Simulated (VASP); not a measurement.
Write the native input for VASP 6.6.1 that does the following.

| Item | Value |
| --- | --- |
| Task | single point |
| Functional | r2SCAN |
| Potentials or basis | VASP PAW PBE potentials, release 64 (Si, C) |
| Cutoff | 520 eV |
| k mesh | 6 × 6 × 6 |
| Occupations | gaussian, width 0.05 eV |
| Spin | no spin polarisation |
| Dipole correction | no |
| Further INCAR settings | ALGO = Normal; EDIFF = 1e-07; NBANDS = 26 |

The system is SiC.

```
Si C
1.0
     4.34800    0.00000    0.00000
     0.00000   -4.34800    0.00000
     0.00000    0.00000   -4.34800
Si C
4 4
Direct
  0.00000 0.54140 0.50000
  0.50000 0.00000 0.50000
  0.50000 0.50000 0.00000
  0.00000 0.00000 0.00000
  0.75000 0.75000 0.75000
  0.25000 0.25000 0.75000
  0.25000 0.75000 0.25000
  0.75000 0.25000 0.25000
```

This cell differs from its parent crystal: atom 1 (Si) moved -0.180 Å along Cartesian [0 1 0].

The input as run:

POSCAR

```
SiC
1.0
    4.3480000000      0.0000000000      0.0000000000
    0.0000000000     -4.3480000000      0.0000000000
    0.0000000000      0.0000000000     -4.3480000000
Si C
4 4
Direct
    0.0000000000      0.5413983441      0.5000000000
    0.5000000000      0.0000000000      0.5000000000
    0.5000000000      0.5000000000      0.0000000000
    0.0000000000      0.0000000000      0.0000000000
    0.7500000000      0.7500000000      0.7500000000
    0.2500000000      0.2500000000      0.7500000000
    0.2500000000      0.7500000000      0.2500000000
    0.7500000000      0.2500000000      0.2500000000
```

INCAR.step1

```
  PREC = Accurate
  ENCUT = 520
  ISMEAR = 0
  SIGMA = 0.05
  LREAL = F
  LASPH = T
  NELM = 60
  NBANDS = 26
  GGA = PE
  ALGO = Normal
  EDIFF = 1E-4
  LWAVE = T
  LCHARG = F
```

INCAR.step2

```
  PREC = Accurate
  ENCUT = 520
  EDIFF = 1E-7
  ISMEAR = 0
  SIGMA = 0.05
  LREAL = F
  LASPH = T
  NELM = 60
  ALGO = Normal
  ISIF = 2
  LWAVE = F
  LCHARG = F
  METAGGA = R2SCAN
  LMIXTAU = T
  NBANDS = 26
  ISTART = 1
```

KPOINTS

```
regular mesh
0
Gamma
  6 6 6
```

Potentials or basis: VASP PAW PBE potentials, release 64 (Si, C).

Run with:

```sh
$ cat potpaw_PBE.64/Si/POTCAR potpaw_PBE.64/C/POTCAR > POTCAR
$ cp INCAR.step1 INCAR
$ mpirun -np 1 vasp_std > vasp.out
$ cp INCAR.step2 INCAR
$ mpirun -np 1 vasp_std > vasp.out
```

Results of the run:

| Quantity | Value |
| --- | --- |
| Pressure | 2.3 GPa |
| Largest force | 4.689 eV/Å |
| Band gap on the k mesh | 0.96 eV |

Caveat: the cell differs from its parent crystal (atom 1 (Si) moved -0.180 Å along Cartesian [0 1 0]); the PAW data sets were made with another functional, which shifts forces and pressure a little.

Run time: 4.6 min on 1 thread of AMD EPYC 7R13 Processor (Zen 3) (shared host), peak memory 0.2 GiB.
